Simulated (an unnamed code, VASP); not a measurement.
BaTe in VASP and in the unnamed code

```
CELL_PARAMETERS angstrom
-0.01766 3.53239 3.53239
3.53239 -0.01766 3.53239
3.51472 3.51472 0.00000
ATOMIC_POSITIONS crystal
Ba 0.00000 0.00000 0.00000
Te 0.50000 0.50000 0.50000
```

Change from the starting cell: shear_xy strain -1.0%.

Alike in both runs: task single point; functional HSE06; k mesh 4 × 4 × 4; no spin polarisation.

|  | VASP | unnamed code |
| --- | --- | --- |
| version | VASP 6.6.1 | unnamed code |
| potentials or method | VASP PAW PBE potentials, release 64 (Ba_sv, Te) | plane waves, PAW |
| plane-wave cutoff (eV) | 520 | 420 |
| occupations | gaussian, width 0.01 eV | fixed |
| valence electrons in the cell | 16 | 26 |

```tsv
	VASP	unnamed code	unnamed code less VASP
gap on the k mesh at the Fermi level (eV)	2.28	2.33	+0.049
pressure (GPa)	0.0	-0.2	-0.20
traceless stress, the component that is largest in VASP (GPa)	0.12	0.12	0.000
```

VASP's potentials hold 16 valence electrons a cell and the unnamed code's 26, so a difference there can come from the potentials and not from the codes. The unnamed code's warnings: stress exchange threshold loose, stress scf threshold loose.

Neither program's run includes spin-orbit coupling.

Time and hardware:

|  | VASP | unnamed code |
| --- | --- | --- |
| wall time | not given | 106 s |
| run on | 1 core | 2 threads |
| processor | AMD EPYC 7R43 (Zen 3) | Arm Neoverse N1 |
| launch command | `mpirun -np 1 vasp_std > vasp.out` | `dft run input.yaml --threads 2 --pin off --max-ram 2211MiB --backend cpu --events-out ev --progress --plain --runs-dir out` |

Each time is that of a single run on a host shared with other jobs, which can slow it. A run may also have computed things that aren't shown. The unnamed code was a development build. These times show the scale of the cost.
